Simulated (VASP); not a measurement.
## SrTe: single point with HSE06

Crystal: SrTe.

```
CELL_PARAMETERS angstrom
4.07897 0.00000 0.00000
0.00000 4.07897 0.00000
0.00000 0.00000 4.07897
ATOMIC_POSITIONS crystal
Sr 0.00000 0.00000 0.00000
Te 0.50000 0.50000 0.50000
```

| Property | Result |
| --- | --- |
| Program | VASP 6.6.1 |
| Task | single point |
| Functional | HSE06 |
| Potentials or basis | VASP PAW PBE potentials, release 64 (Sr_sv, Te) |
| Cutoff | 400 eV |
| k mesh | 3 × 3 × 3 |
| Occupations | gaussian, width 0.01 eV |
| Spin | no spin polarisation |

| Property | Result |
| --- | --- |
| Pressure | 0.2 GPa |
| Band gap on the k mesh | 2.12 eV (least direct gap 2.43 eV) |

Levels at points of the mesh, in eV from the valence-band top:
```csv
k point,band 6,band 7,band 8,band 9,band 10,band 11
"(0.00, 0.00, 0.00)",-0.31,-0.31,-0.31,2.12,2.12,2.93
```

Run time: 2.3 min on 1 thread of Intel Xeon 8259CL, on a shared host, peak memory 0.24 GiB.

Caveat: the k points lie up to 0.51 Å⁻¹ apart; the structure was generated, so it needn't be the stable form of SrTe; the PAW data sets were made with another functional, which shifts forces and pressure a little; spin-orbit coupling is left out, which moves the levels of the heavy elements; an odd mesh through Γ misses points on the zone boundary, where band edges can lie.
